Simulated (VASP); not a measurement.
# SiO2 (P3_221) in VASP: relaxation of the atoms with PBE

Aim: the relaxation of the atoms of SiO2 with PBE.

Everything below comes from runs of VASP 6.6.1. Logs are shortened: lines on timing, memory, paths and dates and some standing lists are left out, and cuts for length are marked.

## 1. The cell of the first run

It takes space group P3_221 (No. 154, trigonal). The conventional cell has a = 4.929 Å, b = 4.929 Å, c = 5.476 Å, α = 90.00°, β = 90.00°, γ = 120.00°. Si (site symmetry 2) has 4 O at 1.61 to 1.63 Å within 2.1 Å. O (site symmetry 1) has 2 Si at 1.61 to 1.63 Å within 2.1 Å.

## 2. Relaxation of the atoms, PBE

The input, INCAR:

```
  PREC = Accurate
  ENCUT = 520
  EDIFF = 1E-7
  ISMEAR = 0
  SIGMA = 0.01
  LREAL = False
  LASPH = True
  NELM = 120
  ALGO = Normal
  ISIF = 2
  LWAVE = False
  LCHARG = False
  GGA = PE
  IBRION = 2
  NSW = 80
  EDIFFG = -0.002
  GGA_COMPAT = False
  NELMIN = 4
```

The input, KPOINTS:

```
Automatic mesh
0
Gamma
  5 5 4
```

The input, POSCAR:

```
SiO2
1.0
    4.9293700000      0.0000000000      0.0000000000
   -2.4646850000      4.2689596000      0.0000000000
    0.0000000000      0.0000000000      5.4763100000
Si O
3 6
Direct
    0.4697300000      0.0000000000      0.6666666667
    0.0000000000      0.4697300000      0.3333333333
    0.5302700000      0.5302700000      0.0000000000
    0.4135400000      0.2675800000      0.7855800000
    0.7324200000      0.1459600000      0.4522466667
    0.8540400000      0.5864600000      0.1189133333
    0.2675800000      0.4135400000      0.2144200000
    0.1459600000      0.7324200000      0.5477533333
    0.5864600000      0.8540400000      0.8810866667
```

Potentials or basis: VASP PAW PBE potentials, release 64 (Si, O).

Launch:

```console
$ cat potpaw_PBE.64/Si/POTCAR potpaw_PBE.64/O/POTCAR > POTCAR
$ mpirun -np 1 vasp_std > vasp.out
```

OUTCAR:

```text
PREC = Accurate
   ENCUT = 520
   EDIFF = 1E-7
   ISMEAR = 0
   LREAL = False
   LASPH = True
   NELM = 120
   ISIF = 2
   GGA = PE
   IBRION = 2
   NSW = 80
   EDIFFG = -0.002
   NELMIN = 4

 ion  position               nearest neighbor table
   1  0.470  0.000  0.667-   4 1.61   8 1.61   9 1.63   5 1.63   3 3.08   2 3.08   3 3.08   2 3.08

   2  0.000  0.470  0.333-   5 1.61   7 1.61   8 1.63   6 1.63   1 3.08   1 3.08   3 3.08   3 3.08

   3  0.530  0.530  0.000-   9 1.61   6 1.61   4 1.63   7 1.63   1 3.08   1 3.08   2 3.08   2 3.08

   4  0.414  0.268  0.786-   1 1.61   3 1.63
   5  0.732  0.146  0.452-   2 1.61   1 1.63
   6  0.854  0.586  0.119-   3 1.61   2 1.63
   7  0.268  0.414  0.214-   2 1.61   3 1.63
   8  0.146  0.732  0.548-   1 1.61   2 1.63
   9  0.586  0.854  0.881-   3 1.61   1 1.63

  LATTYP: Found a hexagonal cell.
 ALAT       =     4.9293700000
 C/A-ratio  =     1.1109553553

  Lattice vectors:

 A1 = (   4.9293700000,   0.0000000000,   0.0000000000)
 A2 = (  -2.4646850000,   4.2689596000,   0.0000000000)
 A3 = (   0.0000000000,   0.0000000000,   5.4763100000)

Analysis of symmetry for initial positions (statically):
=====================================================================
 Subroutine PRICEL returns:
 Original cell was already a primitive cell.

 Routine SETGRP: Setting up the symmetry group for a
 hexagonal supercell.

 Subroutine GETGRP returns: Found  6 space group operations
 (whereof  2 operations were pure point group operations)
 out of a pool of 24 trial point group operations.

The static configuration has the point symmetry C_2 .
 The point group associated with its full space group is D_3 .

Analysis of symmetry for dynamics (positions and initial velocities):
=====================================================================
 Subroutine PRICEL returns:
 Original cell was already a primitive cell.

 Routine SETGRP: Setting up the symmetry group for a
 hexagonal supercell.

 Subroutine GETGRP returns: Found  6 space group operations
 (whereof  2 operations were pure point group operations)
 out of a pool of 24 trial point group operations.

The dynamic configuration has the point symmetry C_2 .
 The point group associated with its full space group is D_3 .

 Subroutine INISYM returns: Found  6 space group operations
 (whereof  2 operations are pure point group operations),
 and found     1 'primitive' translations

----------------------------------------------------------------------------------------

                                     Primitive cell

  volume of cell :     115.2395

  direct lattice vectors                    reciprocal lattice vectors
     4.929370000  0.000000000  0.000000000     0.202865681  0.117124557  0.000000000
    -2.464685000  4.268959600  0.000000000     0.000000000  0.234249113  0.000000000
     0.000000000  0.000000000  5.476310000     0.000000000  0.000000000  0.182604710

  length of vectors
     4.929370000  4.929369961  5.476310000     0.234249111  0.234249113  0.182604710

  position of ions in fractional coordinates (direct lattice)
     0.469730000  0.000000000  0.666666667
     0.000000000  0.469730000  0.333333333
     0.530270000  0.530270000  0.000000000
     0.413540000  0.267580000  0.785580000
     0.732420000  0.145960000  0.452246667
     0.854040000  0.586460000  0.118913333
     0.267580000  0.413540000  0.214420000
     0.145960000  0.732420000  0.547753333
     0.586460000  0.854040000  0.881086667

  ion indices of the primitive-cell ions
   primitive index   ion index
                 1           1
                 2           2
                 3           3
                 4           4
                 5           5
                 6           6
                 7           7
                 8           8
                 9           9

----------------------------------------------------------------------------------------

 KPOINTS: Automatic mesh

Automatic generation of k-mesh.
 Grid dimensions read from file:
 generate k-points for:    5    5    4

 Generating k-lattice:

  Cartesian coordinates                     Fractional coordinates (reciprocal lattice)
     0.040573136  0.023424911  0.000000000     0.200000000 -0.000000000  0.000000000
     0.000000000  0.046849823  0.000000000     0.000000000  0.200000000  0.000000000
     0.000000000  0.000000000  0.045651178     0.000000000  0.000000000  0.250000000

  Length of vectors
     0.046849822  0.046849823  0.045651178

  Shift w.r.t. Gamma in fractional coordinates (k-lattice)
     0.000000000  0.000000000  0.000000000

 Subroutine IBZKPT returns following result:
 ===========================================

 Found     17 irreducible k-points:

 Following reciprocal coordinates:
            Coordinates               Weight
  0.000000  0.000000  0.000000      1.000000
  0.200000 -0.000000  0.000000      6.000000
  0.400000 -0.000000  0.000000      6.000000
  0.200000  0.200000  0.000000      6.000000
  0.400000  0.200000  0.000000      6.000000
  0.000000  0.000000  0.250000      2.000000
[... 9 lines left out ...]
  0.200000  0.200000  0.500000      6.000000
  0.400000  0.200000  0.500000      6.000000
   k-points           NKPTS =     17   k-points in BZ     NKDIM =     17   number of bands    NBANDS=     29
   number of dos      NEDOS =    301   number of ions     NIONS =      9
   total plane-waves  NPLWV =  67200
   dimension x,y,z NGX =    40 NGY =   40 NGZ =   42
   dimension x,y,z NGXF=    80 NGYF=   80 NGZF=   84
   ions per type =               3   6
   NGX,Y,Z   is equivalent  to a cutoff of  13.49, 13.49, 12.75 a.u.
   NGXF,Y,Z  is equivalent  to a cutoff of  26.98, 26.98, 25.50 a.u.
 SYSTEM =  unknown system
   PREC   = accura    normal or accurate (medium, high low for compatibility)
   ISTART =      0    job   : 0-new  1-cont  2-samecut
   ICHARG =      2    charge: 1-file 2-atom 10-const
   ISPIN  =      1    spin polarized calculation?
   LNONCOLLINEAR =      F non collinear calculations
   LSORBIT =      F    spin-orbit coupling
   LASPH  =      T    aspherical Exc in radial PAW
   ENCUT  =  520.0 eV  38.22 Ry    6.18 a.u.   9.17  9.17 10.18*2*pi/ulx,y,z
   NELM   =    120;   NELMIN=  4; NELMDL= -5     # of ELM steps
   EDIFF  = 0.1E-06   stopping-criterion for ELM
   LREAL  =      F    real-space projection
   EDIFFG = -.2E-02   stopping-criterion for IOM
   NSW    =     80    number of steps for IOM
   IBRION =      2    ionic relax: 0-MD 1-quasi-New 2-CG
   NFREE  =      1    steps in history (QN), initial steepest desc. (CG)
   ISIF   =      2    stress and relaxation
   ISYM   =      2    0-nonsym 1-usesym 2-fastsym
   POTIM  = 0.5000    time-step for ionic-motion
   TEBEG  =    0.0;   TEEND  =   0.0 temperature during run
   PSTRESS=    0.0 pullay stress
   NELECT =      48.0000    total number of electrons
   NUPDOWN=      -1.0000    fix difference up-down
   EMIN   =  10.00;   EMAX   =-10.00  energy-range for DOS
   EFERMI =   0.00;   METHOD = LEGACY
   ISMEAR =     0;   SIGMA  =   0.01  broadening in eV -4-tet -1-fermi 0-gaus
   EFERMI_NEDOS =   21; number of points for ismear=-14 and -15
   IALGO  =     38    algorithm
   IMIX   =      4    mixing-type and parameters
     AMIX     =   0.40;   BMIX     =  1.00
     AMIX_MAG =   1.60;   BMIX_MAG =  1.00
  volume/ion in A,a.u.               =      12.80        86.41
  Fermi-wavevector in a.u.,A,eV,Ry     =   1.222610  2.310399 20.337664  1.494776
  Thomas-Fermi vector in A             =   2.357751
   LORBIT       =      0    0 simple, 1 ext, 2 COOP (PROOUT), +10 PAW based schemes
   GGA     = PE    functional components
   LHFCALC =     F    Hartree Fock is set to
   AEXX    =    0.0000 exact exchange contribution
   IVDW    =     0    specifies the selected vdW correction
   LEPSILON=     F    determine dielectric tensor
   LRPA    =     F    only Hartree local field effects (RPA)
 conjugate gradient relaxation of ions
 non-spin polarized calculation
 Gauss-broadening in eV      SIGMA  =   0.01
  energy-cutoff  :      520.00
  volume of cell :      115.24
 maximum number of plane-waves:      3116
 NGX is ok and might be reduce to    40
   NGX = 19   NGY = 19   NGZ = 21

--------------------------------------- Ionic step        1  -------------------------------------------

 number of electron      48.0000008 magnetization

 Free energy of the ion-electron system (eV)
  ---------------------------------------------------
  ext. energy  EPLUGINS =         0.00000000
  ---------------------------------------------------
  free energy    TOTEN  =       -71.09970837 eV

  energy without entropy =      -71.09970837  energy(sigma->0) =      -71.09970837

------------------------ aborting loop because EDIFF is reached ----------------------------------------

  FORCE on cell =-STRESS in cart. coord.  units (eV):
  Direction    XX          YY          ZZ          XY          YZ          ZX
  --------------------------------------------------------------------------------------
  -------------------------------------------------------------------------------------
  Total        2.8233254      2.8233253      1.7966516     -0.0000000      0.0000000      0.0000000
  in kB       39.2527443     39.2527435     24.9788802     -0.0000000      0.0000000      0.0000000
  external PRESSURE =      34.4947893 kB  Pullay stress =       0.0000000 kB
[... 110 lines left out ...]
  FREE ENERGIE OF THE ION-ELECTRON SYSTEM (eV)
  ---------------------------------------------------
  free  energy   TOTEN  =       -71.1037598395 eV

  energy  without entropy=      -71.1037598395  energy(sigma->0) =      -71.10375984

[... ionic steps 4 to 12 ...]

--------------------------------------- Ionic step       13  -------------------------------------------

 number of electron      48.0000004 magnetization

------------------------ aborting loop because EDIFF is reached ----------------------------------------

  FORCE on cell =-STRESS in cart. coord.  units (eV):
  Direction    XX          YY          ZZ          XY          YZ          ZX
  --------------------------------------------------------------------------------------
  -------------------------------------------------------------------------------------
  Total        1.3481232      1.3481232      0.8636522      0.0000000      0.0000000      0.0000000
  in kB       18.7429819     18.7429815     12.0073726      0.0000000      0.0000000      0.0000000
  external PRESSURE =      16.4977787 kB  Pullay stress =       0.0000000 kB
[... 71 lines left out ...]
  energy  without entropy=      -71.1103079034  energy(sigma->0) =      -71.11030790

--------------------------------------- Ionic step       15  -------------------------------------------

 number of electron      48.0000004 magnetization

 Free energy of the ion-electron system (eV)
  ---------------------------------------------------
  ext. energy  EPLUGINS =         0.00000000
  ---------------------------------------------------
  free energy    TOTEN  =       -71.11030959 eV

  energy without entropy =      -71.11030959  energy(sigma->0) =      -71.11030959

 E-fermi :   1.0445     XC(G=0):  -9.1455

 val. band max:        0.9442756627   @ k =   0.4000   0.2000   0.0000
 cond. band min:       6.7537065426   @ k =   0.0000   0.0000   0.0000
 fundamental gap:      5.8094308799
 Fermi energy:         1.0445114389

 k-point     1 :       0.0000    0.0000    0.0000
  band No.  band energies     occupation
      1     -18.3335      2.00000
      2     -16.8636      2.00000
      3     -16.8636      2.00000
      4     -16.2069      2.00000
      5     -16.1992      2.00000
      6     -16.1992      2.00000
[... 569 lines left out ...]
  FREE ENERGIE OF THE ION-ELECTRON SYSTEM (eV)
  ---------------------------------------------------
  free  energy   TOTEN  =       -71.1103095867 eV

  energy  without entropy=      -71.1103095867  energy(sigma->0) =      -71.11030959

 reached required accuracy - stopping structural energy minimisation
```

Wall time 8.5 min (1 thread of Intel Xeon 8259CL, shared host); peak memory 0.26 GiB.

Results:

| Quantity | Value |
| --- | --- |
| Free energy | -71.1103 eV |
| Energy gained by relaxing | 1.2 meV/atom |
| Ionic steps | 15 |
| Pressure after relaxing | 1.6 GPa |
| Band gap on the k mesh | 5.81 eV (least direct gap 6.09 eV) |

Stress tensor (GPa, compression positive):
```
1.85 0.00 0.00
0.00 1.85 0.00
0.00 0.00 1.17
```

The path:
```tsv
step	energy change (eV)	largest force (eV/Å)	pressure (GPa)
1	0.0000	0.2439	3.45
2	0.0084	0.5706	2.81
3	-0.0041	0.1464	3.19
4	-0.0085	0.0538	2.51
5	-0.0092	0.0335	2.09
6	-0.0096	0.0265	2.02
7	-0.0102	0.0298	1.79
8	-0.0102	0.0828	1.73
9	-0.0103	0.0346	1.77
10	-0.0105	0.0270	1.73
11	-0.0106	0.0126	1.66
12	-0.0106	0.0176	1.65
13	-0.0106	0.0033	1.65
14	-0.0106	0.0022	1.64
15	-0.0106	0.0011	1.62
```

Final structure:
```
CELL_PARAMETERS angstrom
4.92937 0.00000 0.00000
-2.46468 4.26896 0.00000
0.00000 0.00000 5.47631
ATOMIC_POSITIONS crystal
Si 0.46859 0.00000 0.66667
Si 0.00000 0.46859 0.33333
Si 0.53141 0.53141 0.00000
O 0.41139 0.26995 0.78375
O 0.73005 0.14144 0.45042
O 0.85856 0.58861 0.11708
O 0.26995 0.41139 0.21625
O 0.14144 0.73005 0.54958
O 0.58861 0.85856 0.88292
```

Levels at points of the mesh, in eV from the valence-band top:
| k point | band 22 | band 23 | band 24 | band 25 | band 26 | band 27 |
| --- | --- | --- | --- | --- | --- | --- |
| (0.00, 0.00, 0.00) | -0.68 | -0.28 | -0.28 | 5.81 | 9.17 | 9.17 |
| (0.00, 0.00, 0.50) | -0.22 | -0.22 | -0.07 | 7.75 | 7.75 | 8.97 |

A k mesh can miss the band edges.
